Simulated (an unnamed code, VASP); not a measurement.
## Two plane-wave programs on MoS2

```
CELL_PARAMETERS angstrom
3.18485 0.00000 0.00000
-1.59242 2.75816 0.00000
0.00000 0.00000 44.35287
ATOMIC_POSITIONS crystal
S 0.33333 0.66667 0.38135
S 0.33333 0.66667 0.45181
S 0.66667 0.33333 0.54819
S 0.66667 0.33333 0.61865
Mo 0.66667 0.33333 0.41658
Mo 0.33333 0.66667 0.58342
```

Alike in both runs: functional PBE; k mesh 12 × 12 × 1; occupations gaussian, width 0.02 eV; no spin polarisation.

The unnamed code relaxed the structure, and its values are those at the end. VASP's run is a single point on that final structure, the one shown.

```csv
,VASP,unnamed code
version,VASP 6.6.1,unnamed code
potentials or method,"VASP PAW PBE potentials, release 64 (S, Mo_sv), cutoff 520 eV","scalar-relativistic, plane waves, PAW"
valence electrons in the cell,52,52
```

The unnamed code gave:

- gap on the k mesh at the Fermi level (eV): 1.54
- least direct gap on the mesh (eV): 1.67
- rms of the force components (eV/Å): 0.000

Q: Estimate VASP's values.

A: gap on the k mesh at the Fermi level (eV): 1.55; least direct gap on the mesh (eV): 1.67; rms of the force components (eV/Å): 0.005.

How long it took:

|  | unnamed code | VASP |
| --- | --- | --- |
| wall time | 99 s | not given |
| run on | 2 threads | 1 core |
| processor | Arm Neoverse V2 | Intel Xeon 6975P-C (Granite Rapids) |
| launch command | `dft run input.yaml --threads 2 --pin off --max-ram 5120MiB --backend cpu --events-out ev --progress --plain --runs-dir out` | `mpirun -np 1 vasp_std > vasp.out` |

Each time is that of a single run on a shared host, so it is rough. The unnamed code's time covers its whole relaxation, of 11 steps. The unnamed code was a development build.
